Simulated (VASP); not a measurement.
Write the native input for VASP 6.6.1 that does the following.

| Property | Result |
| --- | --- |
| Task | single point |
| Functional | PBE |
| Potentials or basis | VASP PAW PBE potentials, release 64 (Fe) |
| Cutoff | 600 eV |
| k mesh | 13 × 13 × 13 |
| Occupations | fermi-dirac, width 0.15 eV |
| Spin | collinear spin, ferromagnetic start |
| Starting moments | [3.5] μB |
| Dipole correction | no |
| Further INCAR settings | ALGO = Normal; EDIFF = 1e-06; NBANDS = 14 |

The structure of Fe lies in POSCAR:

```
Fe
1.0
   -1.4333151444      1.4333151444      1.4333151444
    1.4333151444     -1.4333151444      1.4333151444
    1.4333151444      1.4333151444     -1.4333151444
Fe
1
Direct
    0.0000000000      0.0000000000      0.0000000000
```

These files were run (other wordings do the same):

INCAR

```
PREC = Accurate
ENCUT = 600
EDIFF = 1E-6
ISMEAR = -1
SIGMA = 0.15
LREAL = F
LASPH = T
NELM = 200
ALGO = Normal
ISIF = 2
LWAVE = F
LCHARG = F
ISPIN = 2
MAGMOM = 3.5
LORBIT = 11
LMAXMIX = 4
GGA = PE
NBANDS = 14
GGA_COMPAT = F
```

KPOINTS

```
regular mesh
0
Gamma
  13 13 13
```

Potentials or basis: VASP PAW PBE potentials, release 64 (Fe).

Run with:

```sh
$ cat potpaw_PBE.64/Fe/POTCAR > POTCAR
$ mpirun -np 1 vasp_std > vasp.out
```

Results of the run:

The pressure is -6.0 GPa, the net moment is 2.24 μB per cell and the site moments are Fe +2.24 μB. The valence electrons inside the program's atomic spheres are Fe 7.20.

Caveat: the cell stands under tension.

Wall time 40 s on 1 thread of Intel Xeon 8481C, on a shared host, peak memory 0.15 GiB.
